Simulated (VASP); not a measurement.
The system is MnAu.

```
Mn Au
1.0
     3.20776    0.00000    0.00000
     0.00000    3.20776    0.00000
     0.00000    0.00000    3.20776
Mn Au
1 1
Direct
  0.50000 0.50000 0.50000
  0.00000 0.00000 0.00000
```

Base run:

```yaml
Program: VASP 6.6.1
Functional: BLYP
Potentials_or_basis: VASP PAW PBE potentials, release 64 (Mn_pv, Au)
Cutoff: 500 eV
k_mesh: 8 × 8 × 8
Occupations: fermi-dirac, width 0.1 eV
Spin: collinear spin, ferromagnetic start
Starting_moments: "[2.8, 0.0] μB"
```

Its results: pressure 7.5 GPa; net moment 3.95 μB per cell; site moments Mn +3.77; Au +0.05 μB.

Question: The run is repeated on the same cell with these changes: functional from BLYP to PBEsol. What comes out?

Answer: Pressure -6.2 GPa; net moment 4.07 μB per cell; site moments Mn +3.86; Au +0.05 μB.

PBEsol binds more tightly than BLYP, so the same cell stands under less pressure.

Caveats: the PAW data sets were made with another functional, which shifts forces and pressure a little; the cell stands under pressure (at least some runs); the cell stands under tension (at least some runs).

Wall time of the runs with 2 atoms in the input: PBEsol single point, 33 s on one MPI rank of Intel Xeon 8481C; BLYP single point, 68 s on one MPI rank of Intel Xeon (Emerald Rapids). Launch command: `mpirun -np 1 vasp_std > vasp.out`. This isn't a like-for-like benchmark. The hosts were shared with other jobs, which can slow a run.
